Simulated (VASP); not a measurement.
Set up this calculation in VASP 6.6.1, as the native input.

* Task: single point
* Functional: PBEsol
* Potentials or basis: VASP PAW PBE potentials, release 64 (Nb_sv, H)
* Cutoff: 520 eV
* k mesh: 20 × 20 × 20
* Occupations: gaussian, width 0.15 eV
* Spin: no spin polarisation
* Dipole correction: no
* Further INCAR settings: ALGO = Normal; EDIFF = 1e-07; NBANDS = 14

The structure of NbH lies in POSCAR:

```
NbH
1.0
   -1.6069640000      1.6069640000      1.9843010000
    1.6069640000     -1.6069640000      1.9843010000
    1.6069640000      1.6069640000     -1.9843010000
Nb H
1 1
Direct
    0.0000000000      0.0000000000      0.0000000000
    0.2876039771      0.2876039771     -0.1980119353
```

This cell differs from its parent crystal: atom 2 (H) moved by (-0.450, -0.450) A along [1 1 0] and z.

These files were run (other wordings do the same):

INCAR

```
PREC     = Accurate       # precision mode
ENCUT    = 520            # plane-wave cutoff, eV
EDIFF    = 1E-7           # SCF threshold, eV
ISMEAR   = 0              # smearing method
SIGMA    = 0.15           # smearing width, eV
LREAL    = False          # projectors in reciprocal space
LASPH    = True           # aspherical terms in the spheres
NELM     = 100            # most SCF steps
ALGO     = Normal         # electronic algorithm
ISIF     = 2              # what is computed and relaxed
LWAVE    = False          # write WAVECAR
LCHARG   = False          # write CHGCAR
GGA      = PS             # functional
NBANDS   = 14             # bands
```

KPOINTS

```
regular mesh
0
Gamma
  20 20 20
```

Potentials or basis: VASP PAW PBE potentials, release 64 (Nb_sv, H).

Command:

```sh
$ cat potpaw_PBE.64/Nb_sv/POTCAR potpaw_PBE.64/H/POTCAR > POTCAR
$ mpirun -np 1 vasp_std > vasp.out
```

Results of the run:

| Quantity | Value |
| --- | --- |
| Pressure | 8.6 GPa |
| Largest force | 3.985 eV/Å |
| Band gap on the k mesh | zero (bands 7 and 8 overlap by 3.03 eV) |

Caveat: the cell differs from its parent crystal (atom 2 (H) moved by (-0.450, -0.450) A along [1 1 0] and z); the cell stands under pressure; the PAW data sets were made with another functional, which shifts forces and pressure a little.

Run time: 2.8 min on 1 thread of Intel(R) Xeon(R) 6975P-C (Granite Rapids) (shared host), peak memory 0.66 GiB.
